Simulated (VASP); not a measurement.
Crystal: Te.

```
Te
1.0
     5.46208    0.00000    0.00000
    -2.73104    4.73030    0.00000
     0.00000    0.00000    3.34826
Te
3
Direct
  0.00000 0.00000 0.00000
  0.33333 0.66667 0.50000
  0.66667 0.33333 0.50000
```

This isn't the form of Te at room conditions, which is trigonal, of chains.

- Program: VASP 6.6.1
- Task: relaxation of cell and atoms
- Functional: r2SCAN
- Potentials or basis: VASP PAW PBE potentials, release 64 (Te)
- Cutoff: 600 eV
- k mesh: 7 × 7 × 9
- Occupations: fermi-dirac, width 0.1 eV
- Spin: no spin polarisation

At the start: pressure 0.4 GPa; volume 28.84 Å³/atom.

Problem. How do energy, volume and symmetry change on relaxing?

Solution. Over 8 steps the energy falls by 4.5 meV/atom and the volume is 29.26 Å³/atom (+1.5 %); space group P6/mmm (No. 191, to 0.1 Å) before and after.

Step by step:
| step | energy change (eV) | largest force (eV/Å) | pressure (GPa) | volume (Å³) |
| --- | --- | --- | --- | --- |
| 1 | 0.0000 | 0.0000 | 0.39 | 86.51 |
| 2 | -0.0021 | 0.0000 | -0.16 | 87.38 |
| 3 | -0.0022 | 0.0000 | -0.33 | 87.66 |
| 4 | -0.0041 | 0.0000 | -0.39 | 87.76 |
| 5 | -0.0098 | 0.0000 | -0.51 | 88.06 |
| 6 | -0.0120 | 0.0000 | -0.52 | 88.59 |
| 7 | -0.0125 | 0.0000 | 0.42 | 87.17 |
| 8 | -0.0134 | 0.0000 | 0.00 | 87.79 |

Final structure:
```yaml
crystal:
  lattice:
    - [5.62527, 0.00000, 0.00000]
    - [-2.81264, 4.87163, 0.00000]
    - [0.00000, 0.00000, 3.20349]
  atoms:
    - { symbol: Te, position: [0.00000, 0.00000, 0.00000] }
    - { symbol: Te, position: [0.33333, 0.66667, 0.50000] }
    - { symbol: Te, position: [0.66667, 0.33333, 0.50000] }
```

Caveat: the PAW data sets were made with another functional, which shifts forces and pressure a little.

The r2SCAN cell relaxation behind this (3 atoms in its input) took 33 min on one MPI rank of AMD EPYC (Zen 3). Command: `mpirun -np 1 vasp_std > vasp.out`. The host was shared, so the time is rough.
